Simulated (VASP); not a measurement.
# Zr (P6_3/mmc) in VASP: single point with PBEsol+D4

Aim: the single point of Zr with PBEsol+D4.

Everything below comes from runs of VASP 6.6.1. Logs are shortened: lines on timing, memory, paths and dates and some standing lists are left out, and cuts for length are marked.

## (1) The cell of the first run

Symmetry: P6_3/mmc, No. 194, hexagonal system. Conventional cell: a = 3.173 Å, b = 3.173 Å, c = 5.107 Å, α = 90.00°, β = 90.00°, γ = 120.00°. Zr (site symmetry -6m2) has 12 Zr at 3.14 to 3.17 Å within 4.1 Å.

## (2) Single point, PBEsol+D4

Contents of INCAR:

```
SYSTEM = Zr
ALGO     = Normal         ! electronic algorithm
EDIFF    = 1E-6           ! SCF threshold, eV
ENCUT    = 500            ! plane-wave cutoff, eV
GGA      = PS             ! functional
GGA_COMPAT= .FALSE.      
ISIF     = 2              ! what is computed and relaxed
ISMEAR   = 0              ! smearing method
IVDW     = 13             ! dispersion correction
LASPH    = .TRUE.         ! aspherical terms in the spheres
LCHARG   = .FALSE.        ! write CHGCAR
LREAL    = .FALSE.        ! projectors in reciprocal space
LWAVE    = .FALSE.        ! write WAVECAR
NBANDS   = 19             ! bands
NELM     = 120            ! most SCF steps
PREC     = Accurate       ! precision mode
SIGMA    = 0.1            ! smearing width, eV
```

Contents of KPOINTS:

```
k-points
0
G
  15 15 8
  0 0 0
```

Contents of POSCAR:

```
Zr
1.0
    3.1732991038      0.0000000000      0.0000000000
   -1.5866495519      2.7481576377      0.0000000000
    0.0000000000      0.0000000000      5.1073712544
Zr
2
Direct
    0.3333333333      0.6666666667      0.2500000000
    0.6666666667      0.3333333333      0.7500000000
```

Potentials or basis: VASP PAW PBE potentials, release 64 (Zr_sv).

The run is started by

```sh
$ cat potpaw_PBE.64/Zr_sv/POTCAR > POTCAR
$ mpirun -np 1 vasp_std > vasp.out
```

OUTCAR:

```text
SYSTEM = Zr
   EDIFF = 1E-6
   ENCUT = 500
   GGA = PS
   ISIF = 2
   ISMEAR = 0
   IVDW = 13
   LASPH = .TRUE.
   LREAL = .FALSE.
   NELM = 120
   PREC = Accurate

 ion  position               nearest neighbor table
   1  0.333  0.667  0.250-   2 3.14   2 3.14   2 3.14   2 3.14   2 3.14   2 3.14
   2  0.667  0.333  0.750-   1 3.14   1 3.14   1 3.14   1 3.14   1 3.14   1 3.14

  LATTYP: Found a hexagonal cell.
 ALAT       =     3.1732991038
 C/A-ratio  =     1.6094830923

  Lattice vectors:

 A1 = (   3.1732991038,   0.0000000000,   0.0000000000)
 A2 = (  -1.5866495519,   2.7481576377,   0.0000000000)
 A3 = (   0.0000000000,   0.0000000000,   5.1073712544)

Analysis of symmetry for initial positions (statically):
=====================================================================
 Subroutine PRICEL returns:
 Original cell was already a primitive cell.

 Routine SETGRP: Setting up the symmetry group for a
 hexagonal supercell.

 Subroutine GETGRP returns: Found 24 space group operations
 (whereof 12 operations were pure point group operations)
 out of a pool of 24 trial point group operations.

The static configuration has the point symmetry D_3d.
 The point group associated with its full space group is D_6h.

Analysis of symmetry for dynamics (positions and initial velocities):
=====================================================================
 Subroutine PRICEL returns:
 Original cell was already a primitive cell.

 Routine SETGRP: Setting up the symmetry group for a
 hexagonal supercell.

 Subroutine GETGRP returns: Found 24 space group operations
 (whereof 12 operations were pure point group operations)
 out of a pool of 24 trial point group operations.

The dynamic configuration has the point symmetry D_3d.
 The point group associated with its full space group is D_6h.

 Subroutine INISYM returns: Found 24 space group operations
 (whereof 12 operations are pure point group operations),
 and found     1 'primitive' translations

----------------------------------------------------------------------------------------

                                     Primitive cell

  volume of cell :      44.5400

  direct lattice vectors                    reciprocal lattice vectors
     3.173299104  0.000000000  0.000000000     0.315129450  0.181940073  0.000000000
    -1.586649552  2.748157638  0.000000000     0.000000000  0.363880145  0.000000000
     0.000000000  0.000000000  5.107371254     0.000000000  0.000000000  0.195795440

  length of vectors
     3.173299104  3.173299104  5.107371254     0.363880145  0.363880145  0.195795440

  position of ions in fractional coordinates (direct lattice)
     0.333333333  0.666666667  0.250000000
     0.666666667  0.333333333  0.750000000

  ion indices of the primitive-cell ions
   primitive index   ion index
                 1           1
                 2           2

----------------------------------------------------------------------------------------

 KPOINTS: k-points

Automatic generation of k-mesh.
 Grid dimensions read from file:
 generate k-points for:   15   15    8

 Generating k-lattice:

  Cartesian coordinates                     Fractional coordinates (reciprocal lattice)
     0.021008630  0.012129338  0.000000000     0.066666667 -0.000000000  0.000000000
     0.000000000  0.024258676  0.000000000     0.000000000  0.066666667  0.000000000
     0.000000000  0.000000000  0.024474430     0.000000000  0.000000000  0.125000000

  Length of vectors
     0.024258676  0.024258676  0.024474430

  Shift w.r.t. Gamma in fractional coordinates (k-lattice)
     0.000000000  0.000000000  0.000000000

 Subroutine IBZKPT returns following result:
 ===========================================

 Found    135 irreducible k-points:

 Following reciprocal coordinates:
            Coordinates               Weight
  0.000000  0.000000  0.000000      1.000000
  0.066667  0.000000  0.000000      6.000000
  0.133333  0.000000  0.000000      6.000000
  0.200000 -0.000000  0.000000      6.000000
  0.266667  0.000000  0.000000      6.000000
  0.333333  0.000000  0.000000      6.000000
[... 16 lines left out ...]
  0.333333  0.200000  0.000000     12.000000
  0.400000  0.200000  0.000000      6.000000
 [... further k-points ...]
   k-points           NKPTS =    135   k-points in BZ     NKDIM =    135   number of bands    NBANDS=     19
   number of dos      NEDOS =    301   number of ions     NIONS =      2
   total plane-waves  NPLWV =  23040
   dimension x,y,z NGX =    24 NGY =   24 NGZ =   40
   dimension x,y,z NGXF=    48 NGYF=   48 NGZF=   80
   ions per type =               2
   NGX,Y,Z   is equivalent  to a cutoff of  12.57, 12.57, 13.02 a.u.
   NGXF,Y,Z  is equivalent  to a cutoff of  25.15, 25.15, 26.04 a.u.
 SYSTEM =  Zr
   PREC   = accura    normal or accurate (medium, high low for compatibility)
   ISTART =      0    job   : 0-new  1-cont  2-samecut
   ICHARG =      2    charge: 1-file 2-atom 10-const
   ISPIN  =      1    spin polarized calculation?
   LNONCOLLINEAR =      F non collinear calculations
   LSORBIT =      F    spin-orbit coupling
   LASPH  =      T    aspherical Exc in radial PAW
   ENCUT  =  500.0 eV  36.75 Ry    6.06 a.u.   5.79  5.79  9.31*2*pi/ulx,y,z
   NELM   =    120;   NELMIN=  2; NELMDL= -5     # of ELM steps
   EDIFF  = 0.1E-05   stopping-criterion for ELM
   LREAL  =      F    real-space projection
   EDIFFG = 0.1E-04   stopping-criterion for IOM
   NSW    =      0    number of steps for IOM
   IBRION =     -1    ionic relax: 0-MD 1-quasi-New 2-CG
   NFREE  =      0    steps in history (QN), initial steepest desc. (CG)
   ISIF   =      2    stress and relaxation
   ISYM   =      2    0-nonsym 1-usesym 2-fastsym
   POTIM  = 0.5000    time-step for ionic-motion
   TEBEG  =    0.0;   TEEND  =   0.0 temperature during run
   PSTRESS=    0.0 pullay stress
   NELECT =      24.0000    total number of electrons
   NUPDOWN=      -1.0000    fix difference up-down
   EMIN   =  10.00;   EMAX   =-10.00  energy-range for DOS
   EFERMI =   0.00;   METHOD = LEGACY
   ISMEAR =     0;   SIGMA  =   0.10  broadening in eV -4-tet -1-fermi 0-gaus
   EFERMI_NEDOS =   21; number of points for ismear=-14 and -15
   IALGO  =     38    algorithm
   IMIX   =      4    mixing-type and parameters
     AMIX     =   0.40;   BMIX     =  1.00
     AMIX_MAG =   1.60;   BMIX_MAG =  1.00
  volume/ion in A,a.u.               =      22.27       150.29
  Fermi-wavevector in a.u.,A,eV,Ry     =   1.332177  2.517449 24.146194  1.774695
  Thomas-Fermi vector in A             =   2.461132
   LORBIT       =      0    0 simple, 1 ext, 2 COOP (PROOUT), +10 PAW based schemes
   GGA     = PS    functional components
   LHFCALC =     F    Hartree Fock is set to
   AEXX    =    0.0000 exact exchange contribution
   IVDW    =    13    specifies the selected vdW correction
   LEPSILON=     F    determine dielectric tensor
   LRPA    =     F    only Hartree local field effects (RPA)
 non-spin polarized calculation
 Gauss-broadening in eV      SIGMA  =   0.10
  energy-cutoff  :      500.00
  volume of cell :       44.54
 maximum number of plane-waves:      1152
 NGX is ok and might be reduce to    24

 number of electron      24.0000000 magnetization

 Free energy of the ion-electron system (eV)
  ---------------------------------------------------
  ext. energy  EPLUGINS =         0.00000000
  ---------------------------------------------------
  free energy    TOTEN  =       -18.16628053 eV

  energy without entropy =      -18.15603715  energy(sigma->0) =      -18.16115884

 E-fermi :   9.3832     XC(G=0): -11.4069

 val. band max:        9.3810066496   @ k =   0.2000   0.1333   0.3750
 cond. band min:       9.3938417362   @ k =   0.3333   0.3333   0.5000
 fundamental gap:      0.0128350865
 Fermi energy:         9.3832437830

 k-point     1 :       0.0000    0.0000    0.0000
  band No.  band energies     occupation
      1     -39.2826      2.00000
      2     -39.1022      2.00000
      3     -17.9085      2.00000
      4     -16.8995      2.00000
      5     -16.8995      2.00000
      6     -16.7604      2.00000
[... 11 lines left out ...]
     18      11.6570      0.00000
     19      14.0385      0.00000

 k-point     2 :       0.0667    0.0000    0.0000
  band No.  band energies     occupation
      1     -39.2763      2.00000
      2     -39.0994      2.00000
      3     -17.8927      2.00000
      4     -16.9362      2.00000
      5     -16.9113      2.00000
      6     -16.7829      2.00000
[... 11 lines left out ...]
     18      11.5373      0.00000
     19      14.1272      0.00000

 k-point     3 :       0.1333    0.0000    0.0000
  band No.  band energies     occupation
      1     -39.2584      2.00000
      2     -39.0916      2.00000
      3     -17.8467      2.00000
      4     -17.0399      2.00000
      5     -16.9439      2.00000
      6     -16.8884      2.00000
[... 11 lines left out ...]
     18      11.4225      0.00000
     19      14.3299      0.00000

 k-point     4 :       0.2000   -0.0000    0.0000
  band No.  band energies     occupation
      1     -39.2312      2.00000
      2     -39.0807      2.00000
      3     -17.7745      2.00000
      4     -17.1920      2.00000
      5     -17.0384      2.00000
      6     -16.9899      2.00000
[... 407 lines left out ...]
     18      14.4563      0.00000
     19      15.2411      0.00000

 k-point    23 :       0.3333    0.2000    0.0000
  band No.  band energies     occupation
      1     -39.1057      2.00000
      2     -39.0571      2.00000
      3     -17.6224      2.00000
      4     -17.4646      2.00000
      5     -17.3716      2.00000
      6     -17.2669      2.00000
[... 11 lines left out ...]
     18      14.4276      0.00000
     19      15.9820      0.00000

 k-point    24 :       0.4000    0.2000    0.0000
  band No.  band energies     occupation
      1     -39.0959      2.00000
      2     -39.0593      2.00000
      3     -17.6476      2.00000
      4     -17.4598      2.00000
      5     -17.3292      2.00000
      6     -17.3021      2.00000
[... 11 lines left out ...]
     18      14.4169      0.00000
     19      16.1832      0.00000

 [... further k-points ...]

------------------------ aborting loop because EDIFF is reached ----------------------------------------

  DFT-D4 for vdW energy calculation

  Edisp (eV):   -0.25062

  FORCE on cell =-STRESS in cart. coord.  units (eV):
  Direction    XX          YY          ZZ          XY          YZ          ZX
  --------------------------------------------------------------------------------------
  -------------------------------------------------------------------------------------
  Total       0.01195     0.01195     0.01144     0.00000     0.00000     0.00000
  in kB       0.42969     0.42969     0.41169     0.00000     0.00000     0.00000
  external pressure =        0.42 kB  Pullay stress =        0.00 kB

 VOLUME and BASIS-vectors are now :
 -----------------------------------------------------------------------------
  energy-cutoff  :      500.00
  volume of cell :       44.54
      direct lattice vectors                 reciprocal lattice vectors
     3.173299104  0.000000000  0.000000000     0.315129450  0.181940073  0.000000000
    -1.586649552  2.748157638  0.000000000     0.000000000  0.363880145  0.000000000
     0.000000000  0.000000000  5.107371254     0.000000000  0.000000000  0.195795440

 POSITION                                       TOTAL-FORCE (eV/Angst)
 -----------------------------------------------------------------------------------
     -0.00000      1.83211      1.27684        -0.000000      0.000000      0.000000
      1.58665      0.91605      3.83053         0.000000     -0.000000      0.000000
 -----------------------------------------------------------------------------------
    total drift:                               -0.000000      0.000000     -0.000000

  FREE ENERGIE OF THE ION-ELECTRON SYSTEM (eV)
  ---------------------------------------------------
  free  energy   TOTEN  =       -18.4169041646 eV

  energy  without entropy=      -18.4066607867  energy(sigma->0) =      -18.41178248
```

Run time: 66 s. Hardware: 1 thread of Intel Xeon 8481C, shared host; peak memory 0.22 GiB.

Results:

```
Free energy                : -18.4169 eV
Pressure                   : 0.0 GPa
Band gap on the k mesh     : zero (bands 12 and 13 overlap by 1.33 eV)
Dispersion energy per atom : -0.125 eV
```

Levels at points of the mesh, in eV from the Fermi level:
```tsv
k point	band 8	band 9	band 10	band 11	band 12	band 13	band 14	band 15	band 16	band 17
(0.00, 0.00, 0.00)	-26.13	-5.77	-3.18	0.86	0.86	0.92	1.26	1.58	1.58	2.27
(0.00, 0.00, 0.50)	-26.21	-4.02	-4.02	-0.02	-0.02	0.78	0.78	0.78	0.78	4.13
```

Caveat: the PAW data sets were made with another functional, which shifts forces and pressure a little.
